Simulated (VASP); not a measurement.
# Mg (Im-3m) in VASP: single point with PBE

Aim: the single point of Mg with PBE.

All numbers are computed with VASP 6.6.1; they aren't measurements. Logs are shortened: lines on timing, memory, paths and dates and some standing lists are left out, and cuts for length are marked.

**1. The cell of the first run**

Symmetry: Im-3m, No. 229, cubic system. Conventional cell: a = 3.584 Å, b = 3.584 Å, c = 3.584 Å, α = 90.00°, β = 90.00°, γ = 90.00°. Within 4.1 Å of Mg (site symmetry m-3m) lie 14 Mg at 3.10 to 3.58 Å.

**2. Single point, PBE**

INCAR

```
SYSTEM = Mg
ALGO = Normal
EDIFF = 1E-6
ENCUT = 600
GGA = PE
GGA_COMPAT = .FALSE.
ISIF = 2
ISMEAR = -1
LASPH = .TRUE.
LCHARG = .FALSE.
LREAL = .FALSE.
LWAVE = .FALSE.
NBANDS = 7
NELM = 120
PREC = Accurate
SIGMA = 0.05
```

KPOINTS

```
k-points
0
G
  13 13 13
  0 0 0
```

POSCAR

```
Mg
1.0
   -1.7918605652      1.7918605652      1.7918605652
    1.7918605652     -1.7918605652      1.7918605652
    1.7918605652      1.7918605652     -1.7918605652
Mg
1
Direct
    0.0000000000      0.0000000000      0.0000000000
```

Potentials or basis: VASP PAW PBE potentials, release 64 (Mg).

Started as:

```bash
cat potpaw_PBE.64/Mg/POTCAR > POTCAR
mpirun -np 1 vasp_std > vasp.out
```

OUTCAR:

```text
SYSTEM = Mg
   EDIFF = 1E-6
   ENCUT = 600
   GGA = PE
   ISIF = 2
   ISMEAR = -1
   LASPH = .TRUE.
   LREAL = .FALSE.
   NELM = 120
   PREC = Accurate

 ion  position               nearest neighbor table
   1  0.000  0.000  0.000-

  LATTYP: Found a body centered cubic cell.
 ALAT       =     3.5837211304

  Lattice vectors:

 A1 = (  -1.7918605652,   1.7918605652,   1.7918605652)
 A2 = (   1.7918605652,  -1.7918605652,   1.7918605652)
 A3 = (   1.7918605652,   1.7918605652,  -1.7918605652)

Analysis of symmetry for initial positions (statically):
=====================================================================
 Subroutine PRICEL returns:
 Original cell was already a primitive cell.

 Routine SETGRP: Setting up the symmetry group for a
 body centered cubic supercell.

 Subroutine GETGRP returns: Found 48 space group operations
 (whereof 48 operations were pure point group operations)
 out of a pool of 48 trial point group operations.

The static configuration has the point symmetry O_h .

Analysis of symmetry for dynamics (positions and initial velocities):
=====================================================================
 Subroutine PRICEL returns:
 Original cell was already a primitive cell.

 Routine SETGRP: Setting up the symmetry group for a
 body centered cubic supercell.

 Subroutine GETGRP returns: Found 48 space group operations
 (whereof 48 operations were pure point group operations)
 out of a pool of 48 trial point group operations.

The dynamic configuration has the point symmetry O_h .

 Subroutine INISYM returns: Found 48 space group operations
 (whereof 48 operations are pure point group operations),
 and found     1 'primitive' translations

----------------------------------------------------------------------------------------

                                     Primitive cell

  volume of cell :      23.0130

  direct lattice vectors                    reciprocal lattice vectors
    -1.791860565  1.791860565  1.791860565     0.000000000  0.279039569  0.279039569
     1.791860565 -1.791860565  1.791860565     0.279039569  0.000000000  0.279039569
     1.791860565  1.791860565 -1.791860565     0.279039569  0.279039569  0.000000000

  length of vectors
     3.103593539  3.103593539  3.103593539     0.394621543  0.394621543  0.394621543

  position of ions in fractional coordinates (direct lattice)
     0.000000000  0.000000000  0.000000000

  ion indices of the primitive-cell ions
   primitive index   ion index
                 1           1

----------------------------------------------------------------------------------------

 KPOINTS: k-points

Automatic generation of k-mesh.
 Grid dimensions read from file:
 generate k-points for:   13   13   13

 Generating k-lattice:

  Cartesian coordinates                     Fractional coordinates (reciprocal lattice)
     0.000000000  0.021464582  0.021464582     0.076923077  0.000000000  0.000000000
     0.021464582  0.000000000  0.021464582     0.000000000  0.076923077  0.000000000
     0.021464582  0.021464582  0.000000000     0.000000000  0.000000000  0.076923077

  Length of vectors
     0.030355503  0.030355503  0.030355503

  Shift w.r.t. Gamma in fractional coordinates (k-lattice)
     0.000000000  0.000000000  0.000000000

 Subroutine IBZKPT returns following result:
 ===========================================

 Found     84 irreducible k-points:

 Following reciprocal coordinates:
            Coordinates               Weight
  0.000000  0.000000  0.000000      1.000000
  0.076923  0.000000  0.000000     12.000000
  0.153846  0.000000  0.000000     12.000000
  0.230769  0.000000  0.000000     12.000000
  0.307692  0.000000  0.000000     12.000000
  0.384615  0.000000  0.000000     12.000000
[... 16 lines left out ...]
  0.153846  0.076923  0.076923     24.000000
  0.230769  0.076923  0.076923     24.000000
 [... further k-points ...]
   k-points           NKPTS =     84   k-points in BZ     NKDIM =     84   number of bands    NBANDS=      7
   number of dos      NEDOS =    301   number of ions     NIONS =      1
   total plane-waves  NPLWV =  21952
   dimension x,y,z NGX =    28 NGY =   28 NGZ =   28
   dimension x,y,z NGXF=    56 NGYF=   56 NGZF=   56
   ions per type =               1
   NGX,Y,Z   is equivalent  to a cutoff of  15.00, 15.00, 15.00 a.u.
   NGXF,Y,Z  is equivalent  to a cutoff of  30.00, 30.00, 30.00 a.u.
 SYSTEM =  Mg
   PREC   = accura    normal or accurate (medium, high low for compatibility)
   ISTART =      0    job   : 0-new  1-cont  2-samecut
   ICHARG =      2    charge: 1-file 2-atom 10-const
   ISPIN  =      1    spin polarized calculation?
   LNONCOLLINEAR =      F non collinear calculations
   LSORBIT =      F    spin-orbit coupling
   LASPH  =      T    aspherical Exc in radial PAW
   ENCUT  =  600.0 eV  44.10 Ry    6.64 a.u.   6.20  6.20  6.20*2*pi/ulx,y,z
   NELM   =    120;   NELMIN=  2; NELMDL= -5     # of ELM steps
   EDIFF  = 0.1E-05   stopping-criterion for ELM
   LREAL  =      F    real-space projection
   EDIFFG = 0.1E-04   stopping-criterion for IOM
   NSW    =      0    number of steps for IOM
   IBRION =     -1    ionic relax: 0-MD 1-quasi-New 2-CG
   NFREE  =      0    steps in history (QN), initial steepest desc. (CG)
   ISIF   =      2    stress and relaxation
   ISYM   =      2    0-nonsym 1-usesym 2-fastsym
   POTIM  = 0.5000    time-step for ionic-motion
   TEBEG  =    0.0;   TEEND  =   0.0 temperature during run
   PSTRESS=    0.0 pullay stress
   NELECT =       2.0000    total number of electrons
   NUPDOWN=      -1.0000    fix difference up-down
   EMIN   =  10.00;   EMAX   =-10.00  energy-range for DOS
   EFERMI =   0.00;   METHOD = LEGACY
   ISMEAR =    -1;   SIGMA  =   0.05  broadening in eV -4-tet -1-fermi 0-gaus
   EFERMI_NEDOS =   21; number of points for ismear=-14 and -15
   IALGO  =     38    algorithm
   IMIX   =      4    mixing-type and parameters
     AMIX     =   0.40;   BMIX     =  1.00
     AMIX_MAG =   1.60;   BMIX_MAG =  1.00
  volume/ion in A,a.u.               =      23.01       155.30
  Fermi-wavevector in a.u.,A,eV,Ry     =   0.725149  1.370333  7.154503  0.525841
  Thomas-Fermi vector in A             =   1.815798
   LORBIT       =      0    0 simple, 1 ext, 2 COOP (PROOUT), +10 PAW based schemes
   GGA     = PE    functional components
   LHFCALC =     F    Hartree Fock is set to
   AEXX    =    0.0000 exact exchange contribution
   IVDW    =     0    specifies the selected vdW correction
   LEPSILON=     F    determine dielectric tensor
   LRPA    =     F    only Hartree local field effects (RPA)
 non-spin polarized calculation
  energy-cutoff  :      600.00
  volume of cell :       23.01
 maximum number of plane-waves:       778
 NGX is ok and might be reduce to    28
   NGX = 13   NGY = 13   NGZ = 13

 number of electron       2.0000000 magnetization

 Free energy of the ion-electron system (eV)
  ---------------------------------------------------
  ext. energy  EPLUGINS =         0.00000000
  ---------------------------------------------------
  free energy    TOTEN  =        -1.47535120 eV

  energy without entropy =       -1.47024514  energy(sigma->0) =       -1.47279817

 E-fermi :   2.6668     XC(G=0):  -8.4866

 val. band max:        2.6434322046   @ k =  -0.4615   0.4615   0.3077
 cond. band min:       2.7634587460   @ k =   0.3846   0.1538   0.0000
 fundamental gap:      0.1200265414
 Fermi energy:         2.6668305514

 k-point     1 :       0.0000    0.0000    0.0000
  band No.  band energies     occupation
      1      -4.2967      2.00000
      2      15.6369      0.00000
      3      15.6369      0.00000
      4      15.6369      0.00000
      5      17.6505      0.00000
      6      17.6506      0.00000
      7      17.7154      0.00000

 k-point     2 :       0.0769    0.0000    0.0000
  band No.  band energies     occupation
      1      -4.1576      2.00000
      2      14.0823      0.00000
      3      14.9746      0.00000
      4      15.0030      0.00000
      5      16.4443      0.00000
      6      16.7698      0.00000
      7      17.9420      0.00000

 k-point     3 :       0.1538    0.0000    0.0000
  band No.  band energies     occupation
      1      -3.7417      2.00000
      2      11.4498      0.00000
      3      13.8625      0.00000
      4      14.0479      0.00000
      5      15.2606      0.00000
      6      16.1238      0.00000
      7      18.3695      0.00000

 k-point     4 :       0.2308    0.0000    0.0000
  band No.  band energies     occupation
      1      -3.0523      2.00000
      2       8.8712      0.00000
      3      12.8608      0.00000
      4      13.2263      0.00000
      5      14.2969      0.00000
      6      15.4437      0.00000
      7      19.0821      0.00000

 k-point     5 :       0.3077    0.0000    0.0000
  band No.  band energies     occupation
      1      -2.0956      2.00000
      2       6.4781      0.00000
      3      12.0814      0.00000
      4      12.6004      0.00000
      5      13.5720      0.00000
      6      14.8300      0.00000
      7      19.8203      0.00000
[... 161 lines left out ...]
 k-point    22 :       0.0769    0.0769    0.0769
  band No.  band energies     occupation
      1      -3.4654      2.00000
      2      11.4376      0.00000
      3      11.4376      0.00000
      4      12.4180      0.00000
      5      17.4990      0.00000
      6      17.4990      0.00000
      7      18.4915      0.00000

 k-point    23 :       0.1538    0.0769    0.0769
  band No.  band energies     occupation
      1      -2.7781      2.00000
      2       9.0474      0.00000
      3      10.4192      0.00000
      4      11.3783      0.00000
      5      17.1331      0.00000
      6      17.4701      0.00000
      7      19.1858      0.00000

 k-point    24 :       0.2308    0.0769    0.0769
  band No.  band energies     occupation
      1      -1.8242      2.00000
      2       6.7023      0.00000
      3       9.6489      0.00000
      4      10.6554      0.00000
      5      16.4790      0.00000
      6      17.0623      0.00000
      7      20.0047      0.00000

 [... further k-points ...]
[... 5 lines left out ...]
  --------------------------------------------------------------------------------------
  -------------------------------------------------------------------------------------
  Total       -0.0177222     -0.0177222     -0.0177222      0.0000000      0.0000000     -0.0000000
  in kB       -1.2338274     -1.2338274     -1.2338274      0.0000000      0.0000000     -0.0000000
  external PRESSURE =      -1.2338274 kB  Pullay stress =       0.0000000 kB

 VOLUME and BASIS-vectors are now :
 -----------------------------------------------------------------------------
  energy-cutoff  :      600.00
  volume of cell :       23.01
      direct lattice vectors                 reciprocal lattice vectors
    -1.791860565  1.791860565  1.791860565     0.000000000  0.279039569  0.279039569
     1.791860565 -1.791860565  1.791860565     0.279039569  0.000000000  0.279039569
     1.791860565  1.791860565 -1.791860565     0.279039569  0.279039569  0.000000000

 POSITION                                       TOTAL-FORCE (eV/Angst)
 -----------------------------------------------------------------------------------
      0.00000      0.00000      0.00000        -0.000000      0.000000     -0.000000
 -----------------------------------------------------------------------------------
    total drift:                               -0.000000     -0.000000     -0.000000

  FREE ENERGIE OF THE ION-ELECTRON SYSTEM (eV)
  ---------------------------------------------------
  free  energy   TOTEN  =        -1.4753511963 eV

  energy  without entropy=       -1.4702451363  energy(sigma->0) =       -1.47279817
```

Wall time 24 s (1 thread of Intel Xeon 8259CL, shared host); peak memory 0.16 GiB.

Results:

| Quantity | Value |
| --- | --- |
| Free energy | -1.4754 eV |
| Pressure | -0.1 GPa |
| Band gap on the k mesh | zero (band 1 reaches 5.15 eV, above the bottom of band 2 at 1.83 eV) |

Levels at points of the mesh, in eV from the Fermi level:
| k point | band 1 | band 2 | band 3 | band 4 |
| --- | --- | --- | --- | --- |
| (0.00, 0.00, 0.00) | -6.96 | 12.97 | 12.97 | 12.97 |
